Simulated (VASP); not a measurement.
# Ni in VASP: settings compared

Aim: see how the results for Ni move with the level of theory and the settings. Levels: LAK, HSE06, PBE0. Tasks: single point.

Everything below comes from runs of VASP 6.6.1. Logs are shortened: lines on timing, memory, paths and dates and some standing lists are left out, and cuts for length are marked.

## 1. The cell of the first run

The structure is tetragonal, space group I4/mmm (No. 139). The conventional cell has a = 2.457 Å, b = 2.457 Å, c = 3.440 Å, α = 90.00°, β = 90.00°, γ = 90.00°. Ni (site symmetry 4/mmm) has 12 Ni at 2.45 to 2.46 Å within 3.2 Å.

## 2. Single point, LAK, collinear spin, ferromagnetic start (cell strained by -1.0% along z)

File INCAR:

```
METAGGA = LAK
ISPIN = 2
MAGMOM = 1
LORBIT = 11
ISMEAR = 0
SIGMA = 0.04
LWAVE = F
LCHARG = F
ISIF = 2
PREC = Accurate
LASPH = T
LREAL = F
ALGO = Normal
EDIFF = 1E-6
NELM = 200
GGA_COMPAT = F
ENCUT = 680
LMAXMIX = 4
LMIXTAU = T
KPAR = 2
```

File KPOINTS:

```
Automatic mesh
0
Gamma
  26 26 26
  0 0 0
```

File POSCAR:

```
Ni
1.0
    0.0000000000      1.7375729330      1.7201972037
    1.7375729330      0.0000000000      1.7201972037
    1.7375729330      1.7375729330      0.0000000000
Ni
1
Direct
    0.0000000000      0.0000000000      0.0000000000
```

Potentials or basis: VASP PAW PBE potentials, release 64 (Ni).

The run is started by

```console
$ cat potpaw_PBE.64/Ni/POTCAR > POTCAR
$ mpirun -np 2 vasp_std > vasp.out
```

OUTCAR:

```text
METAGGA = LAK
   ISPIN = 2
   LORBIT = 11
   ISMEAR = 0
   ISIF = 2
   PREC = Accurate
   LASPH = T
   LREAL = F
   EDIFF = 1E-6
   NELM = 200
   ENCUT = 680

 ion  position               nearest neighbor table
   1  0.000  0.000  0.000-

  LATTYP: Found a body centered tetragonal cell.
 ALAT       =     2.4572992075
 C/A-ratio  =     1.4000714268

  Lattice vectors:

 A1 = (   0.0000000000,  -1.7375729330,  -1.7201972037)
 A2 = (   0.0000000000,   1.7375729330,  -1.7201972037)
 A3 = (   1.7375729330,   0.0000000000,   1.7201972037)

Analysis of symmetry for initial positions (statically):
=====================================================================
 Subroutine PRICEL returns:
 Original cell was already a primitive cell.

 Routine SETGRP: Setting up the symmetry group for a
 body centered tetragonal supercell.

 Subroutine GETGRP returns: Found 16 space group operations
 (whereof 16 operations were pure point group operations)
 out of a pool of 16 trial point group operations.

The static configuration has the point symmetry D_4h.

Analysis of symmetry for dynamics (positions and initial velocities):
=====================================================================
 Subroutine PRICEL returns:
 Original cell was already a primitive cell.

 Routine SETGRP: Setting up the symmetry group for a
 body centered tetragonal supercell.

 Subroutine GETGRP returns: Found 16 space group operations
 (whereof 16 operations were pure point group operations)
 out of a pool of 16 trial point group operations.

The dynamic configuration has the point symmetry D_4h.

Analysis of structural, dynamic, and magnetic symmetry:
=====================================================================
 Subroutine PRICEL returns:
 Original cell was already a primitive cell.

 Routine SETGRP: Setting up the symmetry group for a
 body centered tetragonal supercell.

 Subroutine GETGRP returns: Found 16 space group operations
 (whereof 16 operations were pure point group operations)
 out of a pool of 16 trial point group operations.

The overall configuration has the point symmetry D_4h.

 Subroutine INISYM returns: Found 16 space group operations
 (whereof 16 operations are pure point group operations),
 and found     1 'primitive' translations

----------------------------------------------------------------------------------------

                                     Primitive cell

  volume of cell :      10.3871

  direct lattice vectors                    reciprocal lattice vectors
     0.000000000  1.737572933  1.720197204    -0.287757705  0.287757705  0.290664349
     1.737572933  0.000000000  1.720197204     0.287757705 -0.287757705  0.290664349
     1.737572933  1.737572933  0.000000000     0.287757705  0.287757705 -0.290664349

  length of vectors
     2.445043582  2.445043582  2.457299207     0.500094749  0.500094749  0.500094749

  position of ions in fractional coordinates (direct lattice)
     0.000000000  0.000000000  0.000000000

  ion indices of the primitive-cell ions
   primitive index   ion index
                 1           1

----------------------------------------------------------------------------------------

 KPOINTS: Automatic mesh

Automatic generation of k-mesh.
 Grid dimensions read from file:
 generate k-points for:   26   26   26

 Generating k-lattice:

  Cartesian coordinates                     Fractional coordinates (reciprocal lattice)
    -0.011067604  0.011067604  0.011179398     0.038461538 -0.000000000  0.000000000
     0.011067604 -0.011067604  0.011179398    -0.000000000  0.038461538  0.000000000
     0.011067604  0.011067604 -0.011179398     0.000000000  0.000000000  0.038461538

  Length of vectors
     0.019234413  0.019234413  0.019234413

  Shift w.r.t. Gamma in fractional coordinates (k-lattice)
     0.000000000  0.000000000  0.000000000

 Subroutine IBZKPT returns following result:
 ===========================================

 Found   1330 irreducible k-points:

 Following reciprocal coordinates:
            Coordinates               Weight
  0.000000  0.000000  0.000000      1.000000
  0.038462  0.000000  0.000000      8.000000
  0.076923  0.000000  0.000000      8.000000
  0.115385 -0.000000  0.000000      8.000000
  0.153846 -0.000000  0.000000      8.000000
  0.192308  0.000000  0.000000      8.000000
[... 16 lines left out ...]
  0.346154  0.038462  0.000000      8.000000
  0.384615  0.038462  0.000000      8.000000
 [... further k-points ...]
   k-points           NKPTS =   1330   k-points in BZ     NKDIM =   1330   number of bands    NBANDS=     10
   number of dos      NEDOS =    301   number of ions     NIONS =      1
   total plane-waves  NPLWV =  13824
   dimension x,y,z NGX =    24 NGY =   24 NGZ =   24
   dimension x,y,z NGXF=    48 NGYF=   48 NGZF=   48
   ions per type =               1
   NGX,Y,Z   is equivalent  to a cutoff of  16.32, 16.32, 16.24 a.u.
   NGXF,Y,Z  is equivalent  to a cutoff of  32.64, 32.64, 32.47 a.u.
 SYSTEM =  unknown system
   PREC   = accura    normal or accurate (medium, high low for compatibility)
   ISTART =      0    job   : 0-new  1-cont  2-samecut
   ICHARG =      2    charge: 1-file 2-atom 10-const
   ISPIN  =      2    spin polarized calculation?
   LNONCOLLINEAR =      F non collinear calculations
   LSORBIT =      F    spin-orbit coupling
   LASPH  =      T    aspherical Exc in radial PAW
   ENCUT  =  680.0 eV  49.98 Ry    7.07 a.u.   5.20  5.20  5.22*2*pi/ulx,y,z
   NELM   =    200;   NELMIN=  2; NELMDL= -5     # of ELM steps
   EDIFF  = 0.1E-05   stopping-criterion for ELM
   LREAL  =      F    real-space projection
   EDIFFG = 0.1E-04   stopping-criterion for IOM
   NSW    =      0    number of steps for IOM
   IBRION =     -1    ionic relax: 0-MD 1-quasi-New 2-CG
   NFREE  =      0    steps in history (QN), initial steepest desc. (CG)
   ISIF   =      2    stress and relaxation
   ISYM   =      2    0-nonsym 1-usesym 2-fastsym
   POTIM  = 0.5000    time-step for ionic-motion
   TEBEG  =    0.0;   TEEND  =   0.0 temperature during run

   SCALEE = 1.0000    scale energy and forces
   PSTRESS=    0.0 pullay stress
   NELECT =      10.0000    total number of electrons
   NUPDOWN=      -1.0000    fix difference up-down
   EMIN   =  10.00;   EMAX   =-10.00  energy-range for DOS
   EFERMI =   0.00;   METHOD = LEGACY
   ISMEAR =     0;   SIGMA  =   0.04  broadening in eV -4-tet -1-fermi 0-gaus
   EFERMI_NEDOS =   21; number of points for ismear=-14 and -15
   IALGO  =     38    algorithm
   IMIX   =      4    mixing-type and parameters
     AMIX     =   0.40;   BMIX     =  1.00
     AMIX_MAG =   1.60;   BMIX_MAG =  1.00
  volume/ion in A,a.u.               =      10.39        70.10
  Fermi-wavevector in a.u.,A,eV,Ry     =   1.616504  3.054749 35.553173  2.613084
  Thomas-Fermi vector in A             =   2.711080
   LORBIT       =     11    0 simple, 1 ext, 2 COOP (PROOUT), +10 PAW based schemes
   METAGGA = LAK    functional components
   LHFCALC =     F    Hartree Fock is set to
   AEXX    =    0.0000 exact exchange contribution
   IVDW    =     0    specifies the selected vdW correction
   LEPSILON=     F    determine dielectric tensor
   LRPA    =     F    only Hartree local field effects (RPA)

   CSHIFT  =0.1000    complex shift for real part using Kramers Kronig

   OMEGAMAX=  -1.0    maximum frequency
 spin polarized calculation
 Gauss-broadening in eV      SIGMA  =   0.04
  energy-cutoff  :      680.00
  volume of cell :       10.39
 maximum number of plane-waves:       436
 NGX is ok and might be reduce to    24

 number of electron      10.0000001 magnetization       0.7811628

 Free energy of the ion-electron system (eV)
  ---------------------------------------------------
  ext. energy  EPLUGINS =         0.00000000
  ---------------------------------------------------
  free energy    TOTEN  =         8.85198362 eV

  energy without entropy =        8.85273905  energy(sigma->0) =        8.85236134

 E-fermi :  10.6036     XC(G=0): -14.7526

 val. band max:       10.6036238499   @ k =   0.3846   0.0769   0.0000
 cond. band min:      10.6038993371   @ k =   0.4615   0.2308   0.0769
 fundamental gap:      0.0002754872
 Fermi energy:        10.6036456377

 spin component 1

 k-point     1 :       0.0000    0.0000    0.0000
  band No.  band energies     occupation
      1       1.0653      1.00000
      2       7.1378      1.00000
      3       7.1378      1.00000
      4       7.1898      1.00000
      5       8.4510      1.00000
      6       8.5217      1.00000
      7      34.8617      0.00000
      8      39.7547      0.00000
      9      39.7547      0.00000
     10      39.9346      0.00000

 k-point     2 :       0.0385    0.0000    0.0000
  band No.  band energies     occupation
      1       1.1270      1.00000
      2       7.1297      1.00000
      3       7.1515      1.00000
      4       7.1963      1.00000
      5       8.4453      1.00000
      6       8.5153      1.00000
      7      34.7311      0.00000
      8      38.7863      0.00000
      9      39.6103      0.00000
     10      39.7302      0.00000

 k-point     3 :       0.0769    0.0000    0.0000
  band No.  band energies     occupation
      1       1.3106      1.00000
      2       7.0927      1.00000
      3       7.1904      1.00000
      4       7.2287      1.00000
      5       8.4305      1.00000
      6       8.4981      1.00000
      7      34.1608      0.00000
      8      37.2923      0.00000
      9      39.2670      0.00000
     10      39.3761      0.00000
[... 248 lines left out ...]
 k-point    23 :       0.3462    0.0385    0.0000
  band No.  band energies     occupation
      1       4.4838      1.00000
      2       7.3540      1.00000
      3       7.3599      1.00000
      4       7.4306      1.00000
      5       8.7872      1.00000
      6       8.8502      1.00000
      7      21.7306      0.00000
      8      33.9015      0.00000
      9      35.8656      0.00000
     10      38.6809      0.00000

 k-point    24 :       0.3846    0.0385    0.0000
  band No.  band energies     occupation
      1       4.7310      1.00000
      2       7.3113      1.00000
      3       7.3303      1.00000
      4       7.9487      1.00000
      5       8.9598      1.00000
      6       9.0314      1.00000
      7      20.0077      0.00000
      8      33.5887      0.00000
      9      35.8176      0.00000
     10      38.1438      0.00000

 [... further k-points ...]

 spin component 2

 k-point     1 :       0.0000    0.0000    0.0000
  band No.  band energies     occupation
      1       0.0581      1.00000
      2       8.8955      1.00000
      3       8.8955      1.00000
      4       8.9683      1.00000
      5       9.4286      1.00000
      6       9.5020      1.00000
      7      34.5872      0.00000
      8      40.0023      0.00000
      9      40.0023      0.00000
     10      40.1933      0.00000

 k-point     2 :       0.0385    0.0000    0.0000
  band No.  band energies     occupation
      1       0.1214      1.00000
      2       8.8823      1.00000
      3       8.9109      1.00000
      4       8.9742      1.00000
      5       9.4222      1.00000
      6       9.4948      1.00000
      7      34.4593      0.00000
      8      39.0123      0.00000
      9      39.8424      0.00000
     10      39.9682      0.00000

 k-point     3 :       0.0769    0.0000    0.0000
  band No.  band energies     occupation
      1       0.3099      1.00000
      2       8.8255      1.00000
      3       8.9503      1.00000
      4       9.0054      1.00000
      5       9.4100      1.00000
      6       9.4794      1.00000
      7      33.9256      0.00000
      8      37.4789      0.00000
      9      39.4717      0.00000
     10      39.5840      0.00000
[... 248 lines left out ...]
 k-point    23 :       0.3462    0.0385    0.0000
  band No.  band energies     occupation
      1       4.0966      1.00000
      2       8.2109      1.00000
      3       8.6110      1.00000
      4       8.6129      1.00000
      5      10.3263      1.00000
      6      10.4179      1.00000
      7      21.9237      0.00000
      8      33.9257      0.00000
      9      36.0294      0.00000
     10      39.0095      0.00000

 k-point    24 :       0.3846    0.0385    0.0000
  band No.  band energies     occupation
      1       4.7023      1.00000
      2       8.3248      1.00000
      3       8.5258      1.00000
      4       8.5681      1.00000
      5      10.5346      0.99266
      6      10.5858      0.73541
      7      20.2947      0.00000
      8      33.6115      0.00000
      9      35.9912      0.00000
     10      38.4894      0.00000

 [... further k-points ...]

------------------------ aborting loop because EDIFF is reached ----------------------------------------

  FORCE on cell =-STRESS in cart. coord.  units (eV):
  Direction    XX          YY          ZZ          XY          YZ          ZX
  --------------------------------------------------------------------------------------
  -------------------------------------------------------------------------------------
  Total        1.0170907      1.0170907      1.1090590      0.0000000     -0.0000000      0.0000000
  in kB      156.8830175    156.8830175    171.0688445      0.0000000     -0.0000000      0.0000000
  external PRESSURE =     161.6116265 kB  Pullay stress =       0.0000000 kB

 VOLUME and BASIS-vectors are now :
 -----------------------------------------------------------------------------
  energy-cutoff  :      680.00
  volume of cell :       10.39
      direct lattice vectors                 reciprocal lattice vectors
     0.000000000  1.737572933  1.720197204    -0.287757705  0.287757705  0.290664349
     1.737572933  0.000000000  1.720197204     0.287757705 -0.287757705  0.290664349
     1.737572933  1.737572933  0.000000000     0.287757705  0.287757705 -0.290664349

 POSITION                                       TOTAL-FORCE (eV/Angst)
 -----------------------------------------------------------------------------------
      0.00000      0.00000      0.00000         0.000000      0.000000      0.000000
 -----------------------------------------------------------------------------------
    total drift:                               -0.000000      0.000000     -0.000000

  FREE ENERGIE OF THE ION-ELECTRON SYSTEM (eV)
  ---------------------------------------------------
  free  energy   TOTEN  =         8.8519836232 eV

  energy  without entropy=        8.8527390517  energy(sigma->0) =        8.85236134

 total charge

# of ion       s       p       d       tot
------------------------------------------
    1        0.548   0.585   8.312   9.444

 magnetization (x)

# of ion       s       p       d       tot
------------------------------------------
    1       -0.022  -0.085   0.919   0.812
```

Run time: 12 min. Hardware: 2 MPI ranks of Intel Xeon 6975P-C (Granite Rapids), shared host; peak memory 0.43 GiB.

What came out:

```yaml
Free_energy: 8.8520 eV
Pressure: 16.2 GPa
Net_moment: 0.78 μB per cell
Site_moments: Ni +0.81 μB
Valence_electrons_inside_the_program's_atomic_spheres: Ni 9.44
```

Stress tensor (GPa, compression positive):
```
15.69  0.00  0.00
 0.00 15.69  0.00
 0.00  0.00 17.11
```

Levels at points of the mesh, in eV from the Fermi level:
Spin up:
```tsv
k point	band 3	band 4	band 5	band 6	band 7	band 8	band 9	band 10
(0.00, 0.00, 0.00)	-3.47	-3.41	-2.15	-2.08	24.26	29.15	29.15	29.33
(0.50, 0.00, 0.00)	-3.33	-1.52	-1.49	-0.43	5.94	22.69	26.35	26.71
(0.50, 0.50, 0.00)	-1.42	-1.42	-1.39	2.86	9.78	15.77	15.77	20.36
```
Spin down:
| k point | band 1 | band 2 | band 3 | band 4 | band 5 | band 6 | band 7 | band 8 | band 9 | band 10 |
| --- | --- | --- | --- | --- | --- | --- | --- | --- | --- | --- |
| (0.00, 0.00, 0.00) | -10.55 | -1.71 | -1.71 | -1.64 | -1.18 | -1.10 | 23.98 | 29.40 | 29.40 | 29.59 |
| (0.50, 0.00, 0.00) | -5.11 | -2.25 | -2.18 | -1.24 | 0.20 | 0.22 | 6.65 | 22.72 | 26.66 | 27.03 |
| (0.50, 0.50, 0.00) | -5.21 | -4.05 | -0.34 | 0.68 | 0.68 | 1.88 | 10.14 | 15.57 | 15.57 | 20.24 |

Caveat: the cell differs from its parent crystal (cell strained by -1.0% along z); the cell stands under pressure; the PAW data sets were made with another functional, which shifts forces and pressure a little.

[end of part 1 of 2]
